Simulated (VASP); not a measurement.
# TiO2 (C2/m) in VASP: notebook

Aim: see how the results for TiO2 move with the level of theory and the settings. Levels: PBEsol+D4, LDA. Tasks: single point.

All numbers are computed with VASP 6.6.1; they aren't measurements. Logs are shortened: lines on timing, memory, paths and dates and some standing lists are left out, and cuts for length are marked.

## (1) The cell of the first run

It takes space group C2/m (No. 12, monoclinic). The conventional cell has a = 12.469 Å, b = 3.817 Å, c = 6.703 Å, α = 90.00°, β = 106.95°, γ = 90.00°. Within 2.5 Å of Ti (site symmetry m) lie 6 O at 1.89 to 2.19 Å. Ti (site symmetry m) has 6 O at 1.80 to 2.37 Å within 2.4 Å. O (site symmetry m) has 3 Ti at 1.97 to 2.06 Å and 2 O at 2.56 Å within 2.6 Å. Within 2.8 Å of O (site symmetry m) lie 4 Ti at 1.99 to 2.37 Å and 5 O at 2.56 to 2.74 Å. Within 2.4 Å of O (site symmetry m) lie 2 Ti at 1.80 to 1.89 Å. O (site symmetry m) has 3 Ti at 1.89 to 2.19 Å and 10 O at 2.58 to 3.03 Å within 3.1 Å.

## (2) Single point, PBEsol+D4

Input file INCAR:

```
SYSTEM = TiO2
  PREC = Accurate
  ENCUT = 600
  EDIFF = 1E-6
  ISMEAR = -1
  SIGMA = 0.05
  LREAL = .False.
  LASPH = .True.
  NELM = 120
  ALGO = Normal
  ISIF = 2
  LWAVE = .False.
  LCHARG = .True.
  GGA = PS
  IVDW = 13
  LELF = .True.
  LVHAR = .True.
  NBANDS = 60
  GGA_COMPAT = .False.
```

Input file KPOINTS:

```
regular mesh
0
Gamma
  8 8 4
  0 0 0
```

Input file POSCAR:

```
TiO2
1.0
    6.2345546003     -1.9082538226      0.0000000000
    6.2345546003      1.9082538226      0.0000000000
   -1.9537017297      0.0000000000      6.4122523021
Ti O
4 8
Direct
    0.9000710000      0.9000710000      0.2896020000
    0.1952860000      0.1952860000      0.2837620000
    0.0999290000      0.0999290000      0.7103980000
    0.8047140000      0.8047140000      0.7162380000
    0.3619310000      0.3619310000      0.2933970000
    0.2634885000      0.2634885000      0.6525000000
    0.8671885000      0.8671885000      0.9952910000
    0.7365115000      0.7365115000      0.3475000000
    0.9416475000      0.9416475000      0.6300210000
    0.1328115000      0.1328115000      0.0047090000
    0.6380690000      0.6380690000      0.7066030000
    0.0583525000      0.0583525000      0.3699790000
```

Potentials or basis: VASP PAW PBE potentials, release 64 (Ti_sv, O).

Command:

```
cat potpaw_PBE.64/Ti_sv/POTCAR potpaw_PBE.64/O/POTCAR > POTCAR
mpirun -np 1 vasp_std > vasp.out
```

OUTCAR:

```text
SYSTEM = TiO2
   PREC = Accurate
   ENCUT = 600
   EDIFF = 1E-6
   ISMEAR = -1
   LREAL = .False.
   LASPH = .True.
   NELM = 120
   ISIF = 2
   GGA = PS
   IVDW = 13

 ion  position               nearest neighbor table
   1  0.900  0.900  0.290-  12 1.89   7 1.89   5 1.97   5 1.97   8 2.18   9 2.19
   2  0.195  0.195  0.284-  10 1.80  12 1.96   8 1.99   8 1.99   5 2.06   6 2.37
   3  0.100  0.100  0.710-   9 1.89  10 1.89  11 1.97  11 1.97   6 2.18  12 2.19
   4  0.805  0.805  0.716-   7 1.80   9 1.96   6 1.99   6 1.99  11 2.06   8 2.37
   5  0.362  0.362  0.293-   1 1.97   1 1.97   2 2.06
   6  0.263  0.263  0.653-   4 1.99   4 1.99   3 2.18   2 2.37
   7  0.867  0.867  0.995-   4 1.80   1 1.89
   8  0.737  0.737  0.347-   2 1.99   2 1.99   1 2.18   4 2.37
   9  0.942  0.942  0.630-   3 1.89   4 1.96   1 2.19
  10  0.133  0.133  0.005-   2 1.80   3 1.89
  11  0.638  0.638  0.707-   3 1.97   3 1.97   4 2.06
  12  0.058  0.058  0.370-   1 1.89   2 1.96   3 2.19

  LATTYP: Found a base centered monoclinic cell.
 ALAT       =    12.4691092006
 B/A-ratio  =     0.3060770087
 C/A-ratio  =     0.5375907333
 COS(beta)  =    -0.2914546970

  Lattice vectors:

 A1 = (   6.2345546003,  -1.9082538226,   0.0000000000)
 A2 = (   6.2345546003,   1.9082538226,   0.0000000000)
 A3 = (  -1.9537017297,   0.0000000000,   6.4122523021)

Analysis of symmetry for initial positions (statically):
=====================================================================
 Subroutine PRICEL returns:
 Original cell was already a primitive cell.

 Routine SETGRP: Setting up the symmetry group for a
 base centered monoclinic supercell.

 Subroutine GETGRP returns: Found  4 space group operations
 (whereof  4 operations were pure point group operations)
 out of a pool of  4 trial point group operations.

The static configuration has the point symmetry C_2h.

Analysis of symmetry for dynamics (positions and initial velocities):
=====================================================================
 Subroutine PRICEL returns:
 Original cell was already a primitive cell.

 Routine SETGRP: Setting up the symmetry group for a
 base centered monoclinic supercell.

 Subroutine GETGRP returns: Found  4 space group operations
 (whereof  4 operations were pure point group operations)
 out of a pool of  4 trial point group operations.

The dynamic configuration has the point symmetry C_2h.

 Subroutine INISYM returns: Found  4 space group operations
[... 129 lines left out ...]
   NUPDOWN=      -1.0000    fix difference up-down
   EMIN   =  10.00;   EMAX   =-10.00  energy-range for DOS
   EFERMI =   0.00;   METHOD = LEGACY
   ISMEAR =    -1;   SIGMA  =   0.05  broadening in eV -4-tet -1-fermi 0-gaus
   EFERMI_NEDOS =   21; number of points for ismear=-14 and -15
   IALGO  =     38    algorithm
   IMIX   =      4    mixing-type and parameters
     AMIX     =   0.40;   BMIX     =  1.00
     AMIX_MAG =   1.60;   BMIX_MAG =  1.00
  volume/ion in A,a.u.               =      12.71        85.80
  Fermi-wavevector in a.u.,A,eV,Ry     =   1.402828  2.650961 26.775276  1.967927
  Thomas-Fermi vector in A             =   2.525551
   LORBIT       =      0    0 simple, 1 ext, 2 COOP (PROOUT), +10 PAW based schemes
   GGA     = PS    functional components
   LHFCALC =     F    Hartree Fock is set to
   AEXX    =    0.0000 exact exchange contribution
   IVDW    =    13    specifies the selected vdW correction
   LEPSILON=     F    determine dielectric tensor
   LRPA    =     F    only Hartree local field effects (RPA)
 non-spin polarized calculation
  energy-cutoff  :      600.00
  volume of cell :      152.57
 maximum number of plane-waves:      5133
 NGX is ok and might be reduce to    54

 number of electron      95.9999998 magnetization

 Free energy of the ion-electron system (eV)
  ---------------------------------------------------
  ext. energy  EPLUGINS =         0.00000000
  ---------------------------------------------------
  free energy    TOTEN  =      -112.01082891 eV

  energy without entropy =     -112.01082891  energy(sigma->0) =     -112.01082891

 E-fermi :   3.3134     XC(G=0): -10.3366

 val. band max:        2.0727442360   @ k =  -0.3750   0.2500   0.5000
 cond. band min:       4.6377028754   @ k =   0.0000   0.0000   0.0000
 fundamental gap:      2.5649586394
 Fermi energy:         3.3134435163

 k-point     1 :       0.0000    0.0000    0.0000
  band No.  band energies     occupation
      1     -54.0274      2.00000
      2     -54.0177      2.00000
      3     -53.9318      2.00000
      4     -53.9264      2.00000
      5     -30.4926      2.00000
      6     -30.4518      2.00000
[... 1501 lines left out ...]
     59       6.4017      0.00000
     60       6.4439      0.00000

 [... further k-points ...]

------------------------ aborting loop because EDIFF is reached ----------------------------------------

  DFT-D4 for vdW energy calculation

  Edisp (eV):   -1.13332

  FORCE on cell =-STRESS in cart. coord.  units (eV):
  Direction    XX          YY          ZZ          XY          YZ          ZX
  --------------------------------------------------------------------------------------
  -------------------------------------------------------------------------------------
  Total     -13.49984   -13.14845   -14.03504     0.00000     0.00000    -0.13922
  in kB    -141.76111  -138.07121  -147.38119     0.00000     0.00000    -1.46191
  external pressure =     -142.40 kB  Pullay stress =        0.00 kB

 VOLUME and BASIS-vectors are now :
 -----------------------------------------------------------------------------
  energy-cutoff  :      600.00
  volume of cell :      152.57
      direct lattice vectors                 reciprocal lattice vectors
     6.234554600 -1.908253823  0.000000000     0.080198191 -0.262019651  0.024434994
     6.234554600  1.908253823  0.000000000     0.080198191  0.262019651  0.024434994
    -1.953701730  0.000000000  6.412252302     0.000000000  0.000000000  0.155951443

 POSITION                                       TOTAL-FORCE (eV/Angst)
 -----------------------------------------------------------------------------------
     10.65729      0.00000      1.85700         0.088182      0.000000     -0.147013
      1.88066      0.00000      1.81955        -0.020719      0.000000     -0.365800
     -0.14188      0.00000      4.55525        -0.088182      0.000000      0.147013
      8.63475      0.00000      4.59270         0.020719      0.000000      0.365800
      3.93975      0.00000      1.88134        -0.266908      0.000000     -0.011066
      2.01068      0.00000      4.18399        -0.181481      0.000000      0.050973
      8.86857      0.00000      6.38206        -0.254314      0.000000     -0.186485
      8.50473      0.00000      2.22826         0.181481      0.000000     -0.050973
     10.51063      0.00000      4.03985         0.134594      0.000000     -0.000375
      1.64684      0.00000      0.03020         0.254314      0.000000      0.186485
      6.57566      0.00000      4.53092         0.266908      0.000000      0.011066
      0.00478      0.00000      2.37240        -0.134594      0.000000      0.000375
 -----------------------------------------------------------------------------------
    total drift:                               -0.000000     -0.000000      0.000000

  FREE ENERGIE OF THE ION-ELECTRON SYSTEM (eV)
  ---------------------------------------------------
  free  energy   TOTEN  =      -113.1441480491 eV

  energy  without entropy=     -113.1441480491  energy(sigma->0) =     -113.14414805
```

stdout:

```text
POSCAR found type information on POSCAR TiO
 POSCAR found :  2 types and      12 ions
 scaLAPACK will be used
 -----------------------------------------------------------------------------
|                                                                             |
|                                                                             |
|     You enforced a specific xc type in the INCAR file but a different       |
|     I HOPE YOU KNOW WHAT YOU ARE DOING!                                     |
|                                                                             |
 -----------------------------------------------------------------------------

 LDA part: xc-table for (Slater+PW92), standard interpolation
 POSCAR, INCAR and KPOINTS ok, starting setup
 FFT: planning ... GRIDC
 FFT: planning ... GRID_SOFT
 FFT: planning ... GRID
 WAVECAR not read
 entering main loop
```

Run time: 26 min. Hardware: 1 thread of Oxide Virtual Turin-like, shared host; peak memory 0.79 GiB.

What came out:

```
Free energy                : -113.1441 eV
Pressure                   : -14.2 GPa
Largest force              : 0.366 eV/Å
Band gap on the k mesh     : 2.56 eV (least direct gap 2.73 eV)
Dispersion energy per atom : -0.094 eV
```

Forces on the atoms (eV/Å):
```
Ti   0.088  0.000 -0.147
Ti  -0.021  0.000 -0.366
Ti  -0.088  0.000  0.147
Ti   0.021  0.000  0.366
O   -0.267  0.000 -0.011
O   -0.181  0.000  0.051
O   -0.254  0.000 -0.186
O    0.181  0.000 -0.051
O    0.135  0.000  0.000
O    0.254  0.000  0.186
O    0.267  0.000  0.011
O   -0.135  0.000  0.000
```

Caveat: the cell stands under tension; the PAW data sets were made with another functional, which shifts forces and pressure a little. A k mesh can miss the band edges.

## (3) Single point, LDA

This run uses another cell than the first one, of 12.23 Å³/atom.

Input file INCAR:

```
  PREC = Accurate
  ENCUT = 600
  EDIFF = 1E-6
  ISMEAR = -1
  SIGMA = 0.05
  LREAL = False
  LASPH = True
  NELM = 120
  ALGO = Normal
  ISIF = 2
  LWAVE = False
  LCHARG = False
  GGA = CA
  NBANDS = 60
  GGA_COMPAT = False
```

Input file KPOINTS:

```
Automatic mesh
0
Gamma
  8 8 4
```

Edit POSCAR of step 2 so:

```diff
@@ -2,5 +2,5 @@
 1.0
-    6.2345546003     -1.9082538226      0.0000000000
-    6.2345546003      1.9082538226      0.0000000000
-   -1.9537017297      0.0000000000      6.4122523021
+    6.1535771931     -1.8834685000      0.0000000000
+    6.1535771931      1.8834685000      0.0000000000
+   -1.9283261078      0.0000000000      6.3289668713
 Ti O
```

Potentials or basis: VASP PAW LDA potentials, release 64 (Ti_sv, O).

Command:

```
cat potpaw_LDA.64/Ti_sv/POTCAR potpaw_LDA.64/O/POTCAR > POTCAR
mpirun -np 1 vasp_std > vasp.out
```

Run time: 36 min. Hardware: 1 thread of Oxide Virtual Turin-like, shared host; peak memory 0.68 GiB.

The run converged. Its results:

```
Free energy            : -117.3143 eV
Pressure               : -10.9 GPa
Largest force          : 0.212 eV/Å
Band gap on the k mesh : 2.64 eV (least direct gap 2.82 eV)
```

Forces on the atoms (eV/Å):
```
Ti  -0.049  0.000 -0.013
Ti   0.018  0.000 -0.053
Ti   0.049  0.000  0.013
Ti  -0.018  0.000  0.053
O   -0.211  0.000 -0.005
O   -0.159  0.000 -0.023
O   -0.180  0.000 -0.020
O    0.159  0.000  0.023
O    0.027  0.000 -0.066
O    0.180  0.000  0.020
O    0.211  0.000  0.005
O   -0.027  0.000  0.066
```

Stress tensor (GPa, compression positive):
```
-10.99   0.00   0.04
  0.00 -10.74   0.00
  0.04   0.00 -11.10
```

Levels at points of the mesh, in eV from the valence-band top:
| k point | band 44 | band 45 | band 46 | band 47 | band 48 | band 49 | band 50 | band 51 | band 52 | band 53 |
| --- | --- | --- | --- | --- | --- | --- | --- | --- | --- | --- |
| (0.00, 0.00, 0.00) | -0.89 | -0.76 | -0.75 | -0.35 | -0.18 | 2.64 | 3.00 | 3.25 | 3.25 | 3.28 |
| (0.50, 0.00, 0.00) | -1.03 | -0.87 | -0.47 | -0.21 | -0.13 | 3.04 | 3.08 | 3.52 | 3.57 | 3.84 |
| (0.50, 0.50, 0.00) | -0.92 | -0.88 | -0.63 | -0.39 | -0.12 | 2.79 | 2.84 | 3.34 | 3.42 | 3.44 |
| (0.00, 0.00, 0.50) | -0.75 | -0.70 | -0.66 | -0.59 | -0.43 | 2.76 | 3.03 | 3.19 | 3.31 | 3.32 |
| (0.50, 0.00, 0.50) | -0.80 | -0.68 | -0.52 | -0.10 | -0.01 | 3.07 | 3.13 | 3.37 | 3.59 | 3.74 |
| (0.50, 0.50, 0.50) | -1.10 | -0.85 | -0.41 | -0.22 | -0.20 | 2.91 | 3.02 | 3.15 | 3.32 | 3.35 |

Caveat: the cell stands under tension. A k mesh can miss the band edges.
